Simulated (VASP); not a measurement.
# K2AlSb (Cmcm) in VASP: single point with PBE

Aim: the single point of K2AlSb with PBE.

All numbers are computed with VASP 6.6.1; they aren't measurements. Logs are shortened: lines on timing, memory, paths and dates and some standing lists are left out, and cuts for length are marked.

## Step 1: The cell of the first run

The structure is orthorhombic, space group Cmcm (No. 63). The conventional cell has a = 10.780 Å, b = 9.012 Å, c = 5.721 Å, α = 90.00°, β = 90.00°, γ = 90.00°. Within 3.9 Å of Sb (site symmetry m2m) lie 2 Al at 2.89 Å and 8 K at 3.50 to 3.83 Å. Al (site symmetry 2/m) has 2 Al at 2.86 Å and 2 Sb at 2.89 Å within 3.8 Å. Within 4.8 Å of K (site symmetry m) lie 4 Sb at 3.50 to 3.83 Å and 7 K at 3.76 to 4.77 Å and 4 Al at 3.97 to 3.99 Å.

## Step 2: Single point, PBE

INCAR reads:

```
PREC = Accurate
ENCUT = 500
EDIFF = 1E-6
ISMEAR = -1
SIGMA = 0.1
LREAL = False
LASPH = True
NELM = 120
ALGO = Normal
ISIF = 2
LWAVE = False
LCHARG = False
GGA = PE
NBANDS = 36
GGA_COMPAT = False
```

KPOINTS reads:

```
Automatic mesh
0
Gamma
  5 5 5
```

POSCAR reads:

```
K2AlSb
1.0
    5.3902189264      4.5061148463      0.0000000000
    5.3902189264     -4.5061148463      0.0000000000
    0.0000000000      0.0000000000     -5.7208034770
Sb Al K
2 2 4
Direct
    0.2215458581      0.7784541419      0.7500000000
    0.7784541419      0.2215458581      0.2500000000
    0.5000000000      0.5000000000      0.0000000000
    0.5000000000      0.5000000000      0.5000000000
    0.6762225334      0.9703112835      0.7500000000
    0.3237774666      0.0296887165      0.2500000000
    0.9703112835      0.6762225334      0.2500000000
    0.0296887165      0.3237774666      0.7500000000
```

Potentials or basis: VASP PAW PBE potentials, release 64 (Sb, Al, K_sv).

Run with:

```sh
$ cat potpaw_PBE.64/Sb/POTCAR potpaw_PBE.64/Al/POTCAR potpaw_PBE.64/K_sv/POTCAR > POTCAR
$ mpirun -np 1 vasp_std > vasp.out
```

OUTCAR:

```text
PREC = Accurate
   ENCUT = 500
   EDIFF = 1E-6
   ISMEAR = -1
   LREAL = False
   LASPH = True
   NELM = 120
   ISIF = 2
   GGA = PE

 ion  position               nearest neighbor table
   1  0.222  0.778  0.750-   3 2.89   4 2.89   6 3.50   7 3.50   6 3.50   7 3.50   5 3.68   8 3.68

   2  0.778  0.222  0.250-   3 2.89   4 2.89   5 3.50   8 3.50   5 3.50   8 3.50   7 3.68   6 3.68

   3  0.500  0.500  0.000-   4 2.86   4 2.86   1 2.89   2 2.89
   4  0.500  0.500  0.500-   3 2.86   3 2.86   1 2.89   2 2.89
   5  0.676  0.970  0.750-   2 3.50   2 3.50   1 3.68   6 3.76   6 3.76   8 3.81
   6  0.324  0.030  0.250-   1 3.50   1 3.50   2 3.68   5 3.76   5 3.76   7 3.81
   7  0.970  0.676  0.250-   1 3.50   1 3.50   2 3.68   8 3.76   8 3.76   6 3.81
   8  0.030  0.324  0.750-   2 3.50   2 3.50   1 3.68   7 3.76   7 3.76   5 3.81

  LATTYP: Found a base centered orthorhombic cell.
 ALAT       =     9.0122296926
 B/A-ratio  =     1.1962009647
 C/A-ratio  =     0.6347822539

  Lattice vectors:

 A1 = (  -5.3902189264,   4.5061148463,   0.0000000000)
 A2 = (   5.3902189264,   4.5061148463,   0.0000000000)
 A3 = (   0.0000000000,   0.0000000000,  -5.7208034770)

Analysis of symmetry for initial positions (statically):
=====================================================================
 Subroutine PRICEL returns:
 Original cell was already a primitive cell.

 Routine SETGRP: Setting up the symmetry group for a
 base centered orthorhombic supercell.

 Subroutine GETGRP returns: Found  8 space group operations
 (whereof  4 operations were pure point group operations)
 out of a pool of  8 trial point group operations.

The static configuration has the point symmetry C_2h.
 The point group associated with its full space group is D_2h.

Analysis of symmetry for dynamics (positions and initial velocities):
=====================================================================
 Subroutine PRICEL returns:
 Original cell was already a primitive cell.

 Routine SETGRP: Setting up the symmetry group for a
 base centered orthorhombic supercell.

 Subroutine GETGRP returns: Found  8 space group operations
 (whereof  4 operations were pure point group operations)
 out of a pool of  8 trial point group operations.

The dynamic configuration has the point symmetry C_2h.
 The point group associated with its full space group is D_2h.

 Subroutine INISYM returns: Found  8 space group operations
 (whereof  4 operations are pure point group operations),
 and found     1 'primitive' translations

----------------------------------------------------------------------------------------

                                     Primitive cell
[... 113 lines left out ...]
   PSTRESS=    0.0 pullay stress
   NELECT =      52.0000    total number of electrons
   NUPDOWN=      -1.0000    fix difference up-down
   EMIN   =  10.00;   EMAX   =-10.00  energy-range for DOS
   EFERMI =   0.00;   METHOD = LEGACY
   ISMEAR =    -1;   SIGMA  =   0.10  broadening in eV -4-tet -1-fermi 0-gaus
   EFERMI_NEDOS =   21; number of points for ismear=-14 and -15
   IALGO  =     38    algorithm
   IMIX   =      4    mixing-type and parameters
     AMIX     =   0.40;   BMIX     =  1.00
     AMIX_MAG =   1.60;   BMIX_MAG =  1.00
  volume/ion in A,a.u.               =      34.74       234.42
  Fermi-wavevector in a.u.,A,eV,Ry     =   0.936363  1.769469 11.929247  0.876775
  Thomas-Fermi vector in A             =   2.063364
   LORBIT       =      0    0 simple, 1 ext, 2 COOP (PROOUT), +10 PAW based schemes
   GGA     = PE    functional components
   LHFCALC =     F    Hartree Fock is set to
   AEXX    =    0.0000 exact exchange contribution
   IVDW    =     0    specifies the selected vdW correction
   LEPSILON=     F    determine dielectric tensor
   LRPA    =     F    only Hartree local field effects (RPA)
 non-spin polarized calculation
  energy-cutoff  :      500.00
  volume of cell :      277.90
 maximum number of plane-waves:      7115
 NGX is ok and might be reduce to    54

 number of electron      52.0000004 magnetization

 Free energy of the ion-electron system (eV)
  ---------------------------------------------------
  ext. energy  EPLUGINS =         0.00000000
  ---------------------------------------------------
  free energy    TOTEN  =       -21.00113599 eV

  energy without entropy =      -20.80818010  energy(sigma->0) =      -20.90465805

 E-fermi :   2.7285     XC(G=0):  -7.8982

 val. band max:        2.6883922806   @ k =   0.4000   0.2000   0.0000
 cond. band min:       2.7312455474   @ k =   0.4000  -0.0000   0.2000
 fundamental gap:      0.0428532668
 Fermi energy:         2.7284815276

 k-point     1 :       0.0000    0.0000    0.0000
  band No.  band energies     occupation
      1     -28.5881      2.00000
      2     -28.5622      2.00000
      3     -28.5539      2.00000
      4     -28.5497      2.00000
      5     -12.2535      2.00000
      6     -12.1900      2.00000
[... 925 lines left out ...]
     35       6.5798      0.00000
     36       6.7989      0.00000

 [... further k-points ...]

------------------------ aborting loop because EDIFF is reached ----------------------------------------

  FORCE on cell =-STRESS in cart. coord.  units (eV):
  Direction    XX          YY          ZZ          XY          YZ          ZX
  --------------------------------------------------------------------------------------
  -------------------------------------------------------------------------------------
  Total        0.0577205      0.0924806      0.0678277      0.0000000      0.0000000      0.0000000
  in kB        0.3327708      0.5331699      0.3910406      0.0000000      0.0000000      0.0000000
  external PRESSURE =       0.4189938 kB  Pullay stress =       0.0000000 kB

 VOLUME and BASIS-vectors are now :
 -----------------------------------------------------------------------------
  energy-cutoff  :      500.00
  volume of cell :      277.90
      direct lattice vectors                 reciprocal lattice vectors
     5.390218926  4.506114846  0.000000000     0.092760611  0.110960332  0.000000000
     5.390218926 -4.506114846  0.000000000     0.092760611 -0.110960332  0.000000000
     0.000000000  0.000000000 -5.720803477     0.000000000  0.000000000 -0.174800621

 POSITION                                       TOTAL-FORCE (eV/Angst)
 -----------------------------------------------------------------------------------
      5.39022     -2.50949     -4.29060         0.000000     -0.011605     -0.000000
      5.39022      2.50949     -1.43020         0.000000      0.011605      0.000000
      5.39022      0.00000      0.00000         0.000000      0.000000      0.000000
      5.39022      0.00000     -2.86040        -0.000000      0.000000      0.000000
      8.87518     -1.32520     -4.29060        -0.002044      0.000759      0.000000
      1.90526      1.32520     -1.43020         0.002044     -0.000759     -0.000000
      8.87518      1.32520     -1.43020        -0.002044     -0.000759     -0.000000
      1.90526     -1.32520     -4.29060         0.002044      0.000759      0.000000
 -----------------------------------------------------------------------------------
    total drift:                                0.000000     -0.000000      0.000000

  FREE ENERGIE OF THE ION-ELECTRON SYSTEM (eV)
  ---------------------------------------------------
  free  energy   TOTEN  =       -21.0011359907 eV

  energy  without entropy=      -20.8081801017  energy(sigma->0) =      -20.90465805
```

OSZICAR:

```text
N       E                     dE             d eps       ncg     rms          rms(c)
DAV:   1     0.334947013809E+03    0.33495E+03   -0.21297E+04  1952   0.118E+03
DAV:   2     0.758330759103E+01   -0.32736E+03   -0.31969E+03  2252   0.313E+02
DAV:   3    -0.206749538466E+02   -0.28258E+02   -0.28027E+02  2856   0.759E+01
DAV:   4    -0.219076529243E+02   -0.12327E+01   -0.12266E+01  2880   0.150E+01
DAV:   5    -0.219693258138E+02   -0.61673E-01   -0.61666E-01  2992   0.282E+00    0.732E+00
DAV:   6    -0.211211873756E+02    0.84814E+00   -0.15723E+00  2288   0.306E+00    0.536E+00
DAV:   7    -0.209936649439E+02    0.12752E+00   -0.57278E-01  2432   0.192E+00    0.301E+00
DAV:   8    -0.210008644532E+02   -0.71995E-02   -0.12851E-01  3032   0.106E+00    0.391E-01
DAV:   9    -0.210005763664E+02    0.28809E-03   -0.11806E-02  2572   0.333E-01    0.164E-01
DAV:  10    -0.210010642450E+02   -0.48788E-03   -0.15019E-03  2668   0.138E-01    0.832E-02
DAV:  11    -0.210011113501E+02   -0.47105E-04   -0.22159E-04  2532   0.518E-02    0.253E-02
DAV:  12    -0.210011358324E+02   -0.24482E-04   -0.36768E-05  2380   0.239E-02    0.139E-02
DAV:  13    -0.210011359907E+02   -0.15835E-06   -0.81568E-06  2112   0.108E-02
   1 F= -.21001136E+02 E0= -.20904658E+02  d E =-.192956E+00
```

stdout:

```text
POSCAR found type information on POSCAR SbAlK
 POSCAR found :  3 types and       8 ions
 scaLAPACK will be used
 LDA part: xc-table for (Slater+PW92), standard interpolation
 POSCAR, INCAR and KPOINTS ok, starting setup
 FFT: planning ... GRIDC
 FFT: planning ... GRID_SOFT
 FFT: planning ... GRID
 WAVECAR not read
 entering main loop
```

It took 4.6 min on 1 thread of AMD EPYC 7R43 (Zen 3), shared host; peak memory 0.44 GiB.

Results:

```yaml
Free_energy: -21.0011 eV
Pressure: 0.0 GPa
Largest_force: 0.012 eV/Å
Band_gap_on_the_k_mesh: zero (bands 26 and 27 overlap by 0.93 eV)
```

Forces on the atoms (eV/Å):
```
Sb   0.000 -0.012  0.000
Sb   0.000  0.012  0.000
Al   0.000  0.000  0.000
Al   0.000  0.000  0.000
K   -0.002  0.001  0.000
K    0.002 -0.001  0.000
K   -0.002 -0.001  0.000
K    0.002  0.001  0.000
```

Levels at points of the mesh, in eV from the Fermi level:
```
           k point  band 23  band 24  band 25  band 26  band 27  band 28  band 29  band 30
(0.00, 0.00, 0.00)    -1.80    -1.68    -1.31    -0.98    -0.61     0.26     1.46     1.73
```

Caveat: spin-orbit coupling is left out, which moves the levels of the heavy elements.

The gap in the log of VASP goes by the Fermi energy; the results here count the filled bands.